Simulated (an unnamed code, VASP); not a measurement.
# Zr: VASP beside the unnamed code

```
Zr
1.0
     2.99852    0.00000    0.00000
     0.00000    2.99852    0.00000
     0.00000    0.00000   26.11518
Zr
2
Direct
  0.50000 0.00000 0.24575
  0.00000 0.50000 0.32862
```

Alike in both runs: functional PBE; k mesh 6 × 6 × 1; occupations gaussian, width 0.1 eV; no spin polarisation.

The unnamed code relaxed the structure, and its values are those at the end. VASP's run is a single point on that final structure, the one shown.

|  | VASP | unnamed code |
| --- | --- | --- |
| version | VASP 6.6.1 | unnamed code |
| potentials or method | VASP PAW PBE potentials, release 64 (Zr_sv) | scalar-relativistic, plane waves, PAW |
| plane-wave cutoff (eV) | 400 | 420 |
| valence electrons in the cell | 24 | 24 |

|  | VASP | unnamed code | unnamed code less VASP |
| --- | --- | --- | --- |
| gap on the k mesh at the Fermi level (eV) | none | none | - |
| rms of the force components (eV/Å) | 0.004 | 0.001 | -0.0026 |

A gap of «none» marks a metal or a gap that the smearing closes. The unnamed code's warnings: slab cell height set.

Cost of the runs:

- unnamed code: 65 s of wall time on 1 thread of an Intel Xeon Platinum 8175M (Skylake/Cascade Lake), started by `dft run input.yaml --threads 1 --pin off --max-ram 2048MiB --backend cpu --events-out ev --progress --plain --runs-dir out`.

Each run was timed once on a shared host, so it is rough. The unnamed code's time covers its whole relaxation, of 10 steps. The unnamed code was a development build.
